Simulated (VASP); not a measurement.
# GeSb4Te7 (P-3m1) in VASP: single point with PBE

Aim: the single point of GeSb4Te7 with PBE.

Everything below comes from runs of VASP 6.6.1. Logs are shortened: lines on timing, memory, paths and dates and some standing lists are left out, and cuts for length are marked.

## Step 1: The cell of the first run

It takes space group P-3m1 (No. 164, trigonal). The conventional cell has a = 4.320 Å, b = 4.320 Å, c = 24.570 Å, α = 90.00°, β = 90.00°, γ = 120.00°. Ge (site symmetry -3m) has 6 Te at 3.02 Å within 4.0 Å. Within 4.0 Å of Sb (site symmetry 3m) lie 6 Te at 3.02 to 3.20 Å. Within 4.0 Å of Sb (site symmetry 3m) lie 6 Te at 3.02 to 3.21 Å. Te (site symmetry 3m) has 3 Sb at 3.02 Å and 3 Te at 4.03 Å within 4.1 Å. Within 4.1 Å of Te (site symmetry 3m) lie 3 Sb at 3.02 Å and 3 Te at 4.03 Å. Within 4.0 Å of Te (site symmetry 3m) lie 3 Ge at 3.02 Å and 3 Sb at 3.21 Å. Within 4.5 Å of Te (site symmetry -3m) lie 6 Sb at 3.20 Å and 12 Te at 4.32 to 4.47 Å.

## Step 2: Single point, PBE

POSCAR reads:

```
GeSb4Te7
1.0
    4.3204007202      0.0000000000      0.0000000000
   -2.1602003601      3.7415767782      0.0000000000
    0.0000000000      0.0000000000     24.5697559598
Ge Sb Te
1 4 7
Direct
    0.0000000000      0.0000000000      0.5000000000
    0.6666666667      0.3333333333      0.9187155971
    0.3333333333      0.6666666667      0.3488175099
    0.3333333333      0.6666666667      0.0812844029
    0.6666666667      0.3333333333      0.6511824901
    0.3333333333      0.6666666667      0.8491992814
    0.6666666667      0.3333333333      0.1508007186
    0.0000000000      0.0000000000      0.7204257128
    0.6666666667      0.3333333333      0.4310324046
    0.3333333333      0.6666666667      0.5689675954
    0.0000000000      0.0000000000      0.0000000000
    0.0000000000      0.0000000000      0.2795742872
```

INCAR.step1 reads:

```
SYSTEM = GeSb4Te7
  PREC = Accurate
  ENCUT = 410
  EDIFF = 1E-6
  ISMEAR = 0
  SIGMA = 0.02
  LREAL = .FALSE.
  LASPH = .TRUE.
  NELM = 120
  ALGO = Normal
  ISIF = 2
  LWAVE = .FALSE.
  LCHARG = .TRUE.
  GGA = PE
  NBANDS = 50
  GGA_COMPAT = .FALSE.
  NEDOS = 2001
  LORBIT = 11
```

KPOINTS.step1 reads:

```
regular mesh
0
G
  12 12 2
  0 0 0
```

INCAR.step2 reads:

```
SYSTEM = GeSb4Te7
  PREC = Accurate
  ENCUT = 410
  EDIFF = 1E-6
  ISMEAR = -5
  SIGMA = 0.02
  LREAL = .FALSE.
  LASPH = .TRUE.
  NELM = 120
  ALGO = Normal
  ISIF = 2
  LWAVE = .FALSE.
  LCHARG = .FALSE.
  GGA = PE
  LORBIT = 10
  NEDOS = 2001
  ICHARG = 11
  GGA_COMPAT = .FALSE.
```

KPOINTS.step2 reads:

```
regular mesh
0
G
  18 18 3
  0 0 0
```

Potentials or basis: VASP PAW PBE potentials, release 64 (Ge_d, Sb, Te).

Command:

```
> cat potpaw_PBE.64/Ge_d/POTCAR potpaw_PBE.64/Sb/POTCAR potpaw_PBE.64/Te/POTCAR > POTCAR
> cp INCAR.step1 INCAR
> cp KPOINTS.step1 KPOINTS
> mpirun -np 1 vasp_std > vasp.out
> cp INCAR.step2 INCAR
> cp KPOINTS.step2 KPOINTS
> mpirun -np 1 vasp_std > vasp.out
```

OUTCAR:

```text
SYSTEM = GeSb4Te7
   PREC = Accurate
   ENCUT = 410
   EDIFF = 1E-6
   ISMEAR = -5
   LREAL = .FALSE.
   LASPH = .TRUE.
   NELM = 120
   ISIF = 2
   GGA = PE
   LORBIT = 10
   ICHARG = 11

 ion  position               nearest neighbor table
   1  0.000  0.000  0.500-   9 3.02  10 3.02  10 3.02   9 3.02   9 3.02  10 3.02
   2  0.667  0.333  0.919-   6 3.02   6 3.02   6 3.02  11 3.20  11 3.20  11 3.20
   3  0.333  0.667  0.349-  12 3.02  12 3.02  12 3.02   9 3.21   9 3.21   9 3.21
   4  0.333  0.667  0.081-   7 3.02   7 3.02   7 3.02  11 3.20  11 3.20  11 3.20
   5  0.667  0.333  0.651-   8 3.02   8 3.02   8 3.02  10 3.21  10 3.21  10 3.21
   6  0.333  0.667  0.849-   2 3.02   2 3.02   2 3.02
   7  0.667  0.333  0.151-   4 3.02   4 3.02   4 3.02
   8  0.000  0.000  0.720-   5 3.02   5 3.02   5 3.02
   9  0.667  0.333  0.431-   1 3.02   1 3.02   1 3.02   3 3.21   3 3.21   3 3.21
  10  0.333  0.667  0.569-   1 3.02   1 3.02   1 3.02   5 3.21   5 3.21   5 3.21
  11  0.000  0.000  0.000-   2 3.20   4 3.20   4 3.20   2 3.20   2 3.20   4 3.20
  12  0.000  0.000  0.280-   3 3.02   3 3.02   3 3.02

  LATTYP: Found a hexagonal cell.
 ALAT       =     4.3204007202
 C/A-ratio  =     5.6869159948

  Lattice vectors:

 A1 = (   4.3204007202,   0.0000000000,   0.0000000000)
 A2 = (  -2.1602003601,   3.7415767782,   0.0000000000)
 A3 = (   0.0000000000,   0.0000000000,  24.5697559598)

Analysis of symmetry for initial positions (statically):
=====================================================================
 Subroutine PRICEL returns:
 Original cell was already a primitive cell.

 Routine SETGRP: Setting up the symmetry group for a
 hexagonal supercell.

 Subroutine GETGRP returns: Found 12 space group operations
 (whereof 12 operations were pure point group operations)
 out of a pool of 24 trial point group operations.

The static configuration has the point symmetry D_3d.

Analysis of symmetry for dynamics (positions and initial velocities):
=====================================================================
 Subroutine PRICEL returns:
 Original cell was already a primitive cell.

 Routine SETGRP: Setting up the symmetry group for a
 hexagonal supercell.

 Subroutine GETGRP returns: Found 12 space group operations
 (whereof 12 operations were pure point group operations)
 out of a pool of 24 trial point group operations.

The dynamic configuration has the point symmetry D_3d.

 Subroutine INISYM returns: Found 12 space group operations
 (whereof 12 operations are pure point group operations),
 and found     1 'primitive' translations

----------------------------------------------------------------------------------------

                                     Primitive cell

  volume of cell :     397.1728

  direct lattice vectors                    reciprocal lattice vectors
     4.320400720  0.000000000  0.000000000     0.231460011  0.133633500  0.000000000
    -2.160200360  3.741576778  0.000000000     0.000000000  0.267267000  0.000000000
     0.000000000  0.000000000 24.569755960     0.000000000  0.000000000  0.040700445

  length of vectors
     4.320400720  4.320400720 24.569755960     0.267267000  0.267267000  0.040700445

  position of ions in fractional coordinates (direct lattice)
     0.000000000  0.000000000  0.500000000
     0.666666667  0.333333333  0.918715597
     0.333333333  0.666666667  0.348817510
     0.333333333  0.666666667  0.081284403
     0.666666667  0.333333333  0.651182490
     0.333333333  0.666666667  0.849199281
     0.666666667  0.333333333  0.150800719
     0.000000000  0.000000000  0.720425713
     0.666666667  0.333333333  0.431032405
     0.333333333  0.666666667  0.568967595
     0.000000000  0.000000000  0.000000000
     0.000000000  0.000000000  0.279574287

  ion indices of the primitive-cell ions
   primitive index   ion index
                 1           1
                 2           2
                 3           3
                 4           4
                 5           5
                 6           6
                 7           7
                 8           8
                 9           9
                10          10
                11          11
[... 27 lines left out ...]

 Found    101 irreducible k-points:

 Following reciprocal coordinates:
            Coordinates               Weight
  0.000000  0.000000  0.000000      1.000000
  0.055556  0.000000  0.000000      6.000000
  0.111111  0.000000  0.000000      6.000000
  0.166667  0.000000  0.000000      6.000000
  0.222222  0.000000  0.000000      6.000000
  0.277778 -0.000000  0.000000      6.000000
[... 16 lines left out ...]
  0.333333  0.111111  0.000000     12.000000
  0.388889  0.111111  0.000000     12.000000
 [... further k-points ...]
   k-points           NKPTS =    101   k-points in BZ     NKDIM =    101   number of bands    NBANDS=     45
   number of dos      NEDOS =   2001   number of ions     NIONS =     12
   total plane-waves  NPLWV = 145800
   dimension x,y,z NGX =    30 NGY =   30 NGZ =  162
   dimension x,y,z NGXF=    60 NGYF=   60 NGZF=  324
   ions per type =               1   4   7
   NGX,Y,Z   is equivalent  to a cutoff of  11.54, 11.54, 10.96 a.u.
   NGXF,Y,Z  is equivalent  to a cutoff of  23.09, 23.09, 21.92 a.u.
 SYSTEM =  GeSb4Te7
   PREC   = accura    normal or accurate (medium, high low for compatibility)
   ISTART =      0    job   : 0-new  1-cont  2-samecut
   ICHARG =     11    charge: 1-file 2-atom 10-const
   ISPIN  =      1    spin polarized calculation?
   LNONCOLLINEAR =      F non collinear calculations
   LSORBIT =      F    spin-orbit coupling
   LASPH  =      T    aspherical Exc in radial PAW
   ENCUT  =  410.0 eV  30.13 Ry    5.49 a.u.   7.13  7.13 40.56*2*pi/ulx,y,z
   NELM   =    120;   NELMIN=  2; NELMDL=  0     # of ELM steps
   EDIFF  = 0.1E-05   stopping-criterion for ELM
   LREAL  =      F    real-space projection
   EDIFFG = 0.1E-04   stopping-criterion for IOM
   NSW    =      0    number of steps for IOM
   IBRION =     -1    ionic relax: 0-MD 1-quasi-New 2-CG
   NFREE  =      0    steps in history (QN), initial steepest desc. (CG)
   ISIF   =      2    stress and relaxation
   ISYM   =      2    0-nonsym 1-usesym 2-fastsym
   POTIM  = 0.5000    time-step for ionic-motion
   TEBEG  =    0.0;   TEEND  =   0.0 temperature during run
   PSTRESS=    0.0 pullay stress
   NELECT =      76.0000    total number of electrons
   NUPDOWN=      -1.0000    fix difference up-down
   EMIN   =  10.00;   EMAX   =-10.00  energy-range for DOS
   EFERMI =   0.00;   METHOD = LEGACY
   ISMEAR =    -5;   SIGMA  =   0.02  broadening in eV -4-tet -1-fermi 0-gaus
   EFERMI_NEDOS =   21; number of points for ismear=-14 and -15
   IALGO  =     38    algorithm
   IMIX   =      4    mixing-type and parameters
     AMIX     =   0.40;   BMIX     =  1.00
     AMIX_MAG =   1.60;   BMIX_MAG =  1.00
  volume/ion in A,a.u.               =      33.10       223.35
  Fermi-wavevector in a.u.,A,eV,Ry     =   0.943379  1.782728 12.108693  0.889964
  Thomas-Fermi vector in A             =   2.071081
   LORBIT       =     10    0 simple, 1 ext, 2 COOP (PROOUT), +10 PAW based schemes
   GGA     = PE    functional components
   LHFCALC =     F    Hartree Fock is set to
   AEXX    =    0.0000 exact exchange contribution
   IVDW    =     0    specifies the selected vdW correction
   LEPSILON=     F    determine dielectric tensor
   LRPA    =     F    only Hartree local field effects (RPA)
 non-spin polarized calculation
 Fermi weights with tetrahedron method with Bloechl corrections
  energy-cutoff  :      410.00
  volume of cell :      397.17
 maximum number of plane-waves:      7545
 NGX is ok and might be reduce to    30

 number of electron      75.9999988 magnetization

 Free energy of the ion-electron system (eV)
  ---------------------------------------------------
  ext. energy  EPLUGINS =         0.00000000
  ---------------------------------------------------
  free energy    TOTEN  =       -44.53857526 eV

  energy without entropy =      -44.53857526  energy(sigma->0) =      -44.53857526

 E-fermi :   5.6809     XC(G=0):  -9.0804

 val. band max:        5.6674873757   @ k =   0.0000   0.0000   0.3333
 cond. band min:       6.0677983239   @ k =   0.0000   0.0000   0.3333
 fundamental gap:      0.4003109482
 Fermi energy:         5.6809174166

 k-point     1 :       0.0000    0.0000    0.0000
  band No.  band energies     occupation
      1     -19.0512      2.00000
      2     -19.0512      2.00000
      3     -19.0468      2.00000
      4     -19.0442      2.00000
      5     -19.0442      2.00000
      6      -7.1337      2.00000
[... 1141 lines left out ...]
     44       7.5018      0.00000
     45       7.7400      0.00000

 [... further k-points ...]

------------------------ aborting loop because EDIFF is reached ----------------------------------------

  FORCE on cell =-STRESS in cart. coord.  units (eV):
  Direction    XX          YY          ZZ          XY          YZ          ZX
  --------------------------------------------------------------------------------------
  -------------------------------------------------------------------------------------
  Total       -0.1018071     -0.1018071     -0.0603513      0.0000000      0.0000000      0.0000000
  in kB       -0.4106854     -0.4106854     -0.2434545      0.0000000      0.0000000      0.0000000
  external PRESSURE =      -0.3549418 kB  Pullay stress =       0.0000000 kB

 VOLUME and BASIS-vectors are now :
 -----------------------------------------------------------------------------
  energy-cutoff  :      410.00
  volume of cell :      397.17
      direct lattice vectors                 reciprocal lattice vectors
     4.320400720  0.000000000  0.000000000     0.231460011  0.133633500  0.000000000
    -2.160200360  3.741576778  0.000000000     0.000000000  0.267267000  0.000000000
     0.000000000  0.000000000 24.569755960     0.000000000  0.000000000  0.040700445

 POSITION                                       TOTAL-FORCE (eV/Angst)
 -----------------------------------------------------------------------------------
      0.00000      0.00000     12.28488        -0.000000      0.000000      0.000000
      2.16020      1.24719     22.57262         0.000000     -0.000000      0.023472
     -0.00000      2.49438      8.57036        -0.000000      0.000000      0.021862
     -0.00000      2.49438      1.99714        -0.000000      0.000000     -0.023472
      2.16020      1.24719     15.99939         0.000000      0.000000     -0.021862
     -0.00000      2.49438     20.86462         0.000000     -0.000000     -0.015485
      2.16020      1.24719      3.70514        -0.000000      0.000000      0.015485
      0.00000      0.00000     17.70068         0.000000     -0.000000      0.013897
      2.16020      1.24719     10.59036        -0.000000      0.000000     -0.009094
     -0.00000      2.49438     13.97939         0.000000     -0.000000      0.009094
      0.00000      0.00000      0.00000        -0.000000      0.000000      0.000000
      0.00000      0.00000      6.86907         0.000000      0.000000     -0.013897
 -----------------------------------------------------------------------------------
    total drift:                                0.000000      0.000000      0.000000

  FREE ENERGIE OF THE ION-ELECTRON SYSTEM (eV)
  ---------------------------------------------------
  free  energy   TOTEN  =       -44.5385752569 eV

  energy  without entropy=      -44.5385752569  energy(sigma->0) =      -44.53857526

 total charge

# of ion       s       p       d       tot
------------------------------------------
    1        1.336   0.739  10.009  12.084
    2        1.297   0.950   0.048   2.295
    3        1.295   0.951   0.048   2.294
    4        1.297   0.950   0.048   2.295
    5        1.295   0.951   0.048   2.294
    6        1.404   1.900   0.024   3.327
    7        1.404   1.900   0.024   3.327
    8        1.404   1.900   0.024   3.327
    9        1.386   1.936   0.030   3.352
   10        1.386   1.936   0.030   3.352
   11        1.390   1.939   0.028   3.357
   12        1.404   1.900   0.024   3.327
--------------------------------------------------
tot         16.297  17.952  10.383  44.632
```

Wall time 37 min (1 thread of Oxide Virtual Turin-like, shared host); peak memory 1.1 GiB.

Results:

| Property | Result |
| --- | --- |
| Valence electrons inside the program's atomic spheres | Ge 12.08; Sb 2.29; Te 3.33, 3.35, 3.36 (each value once) |

Levels at points of the mesh, in eV from the valence-band top:
```tsv
k point	band 35	band 36	band 37	band 38	band 39	band 40	band 41	band 42
(0.00, 0.00, 0.00)	-1.02	-1.02	-0.24	-0.07	0.49	0.56	0.67	0.67
(0.50, 0.00, 0.00)	-1.24	-1.18	-0.94	-0.81	0.88	0.89	1.22	1.39
```

Caveat: spin-orbit coupling is left out, which moves the levels of the heavy elements; this functional lacks dispersion, which binds layers or chains, so the pressure and a relaxed spacing across them are unreliable.
